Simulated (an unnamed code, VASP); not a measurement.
One calculation of TeAs2, two programs

File INCAR:

```
SYSTEM = TeAs2
ALGO     = Normal         ! electronic algorithm
EDIFF    = 1E-6           ! SCF threshold, eV
ENCUT    = 520            ! plane-wave cutoff, eV
GGA      = PS             ! functional
ISIF     = 2              ! what is computed and relaxed
ISMEAR   = 0              ! smearing method
LASPH    = .True.         ! aspherical terms in the spheres
LCHARG   = .True.         ! write CHGCAR
LELF     = .True.         ! ELF
LREAL    = .False.        ! projectors in reciprocal space
LVHAR    = .True.       
LWAVE    = .False.        ! write WAVECAR
NBANDS   = 25             ! bands
NELM     = 60             ! most SCF steps
PREC     = Accurate       ! precision mode
SIGMA    = 0.1            ! smearing width, eV
```

KPOINTS

```
k-points
0
Gamma
  4 4 4
  0 0 0
```

File POSCAR:

```
TeAs2
1.0
   -3.5384250182      3.6113235512      2.9204786852
    3.6029591789     -3.6337322061      3.0256330610
    3.4839869243      3.5792941122     -2.9475811904
Te As
2 4
Direct
    0.7534941941      0.2489875637      0.5005901135
   -0.0037434029      0.0087942455      0.0005062483
    0.3766980008      0.6212238959      0.2529450446
    0.3567793491      0.1190369637      0.7438269195
    0.3730038209      0.6273384098      0.7633821795
    0.8700221555      0.6288698902      0.2490186865
```

Input for the unnamed code:

```yaml
crystal:
  lattice:
    - [-3.5384250182, 3.6113235512, 2.9204786852]
    - [3.6029591789, -3.6337322061, 3.025633061]
    - [3.4839869243, 3.5792941122, -2.9475811904]
  atoms:
    - { symbol: Te, position: [0.7534941941, 0.2489875637, 0.5005901135] }
    - { symbol: Te, position: [-0.0037434029, 0.0087942455, 0.0005062483] }
    - { symbol: As, position: [0.3766980008, 0.6212238959, 0.2529450446] }
    - { symbol: As, position: [0.3567793491, 0.1190369637, 0.7438269195] }
    - { symbol: As, position: [0.3730038209, 0.6273384098, 0.7633821795] }
    - { symbol: As, position: [0.8700221555, 0.6288698902, 0.2490186865] }
basis:
  ecutwfc: 420
kpoints:
  mp_grid: { grid: [4, 4, 4] }
hamiltonian:
  xc: pbesol
scf:
  occupations: { method: gaussian, width: 0.1 }
output:
  forces: true
  stress: true
  eigenvalues: true
```

Change from the starting cell: kmesh displaced: [4, 4, 4] Gamma-centred.

Alike in both runs: task single point; functional PBEsol; k mesh 4 × 4 × 4; occupations gaussian, width 0.1 eV; no spin polarisation.

|  | VASP | unnamed code |
| --- | --- | --- |
| version | VASP 6.6.1 | unnamed code |
| potentials or method | VASP PAW PBE potentials, release 64 (Te, As), cutoff 520 eV | scalar-relativistic, plane waves, PAW |
| valence electrons in the cell | 32 | 92 |

```tsv
	VASP	unnamed code	unnamed code less VASP
gap on the k mesh at the Fermi level (eV)	none	none	-
pressure (GPa)	-5.2	-5.3	-0.09
traceless stress, the component that is largest in VASP (GPa)	-1.47	-1.51	-0.040
rms of the force components (eV/Å)	0.215	0.216	+0.0015
```

VASP's potentials were made for PBE, not for PBEsol. Atom by atom the forces differ by 0.004 eV/Å (rms over components). A gap of «none» marks a metal or a gap that the smearing closes. VASP's potentials hold 32 valence electrons a cell and the unnamed code's 92, so a difference there can come from the potentials and not from the codes.

Spin-orbit coupling is off throughout.

Cost of the runs:

|  | unnamed code | VASP |
| --- | --- | --- |
| wall time | 18 s | not given |
| run on | 1 thread | 1 core |
| processor | virtual AMD Turin (Zen 5) | Intel Xeon Platinum 8124M (Skylake/Cascade Lake) |
| launch command | `dft run input.yaml --threads 1 --pin off --max-ram 2560MiB --backend cpu --events-out ev --progress --plain --runs-dir out` | `mpirun -np 1 vasp_std > vasp.out` |

Each run was timed once on a host shared with other jobs, which can slow it. A time includes anything else that the run computed. The unnamed code was a development build.
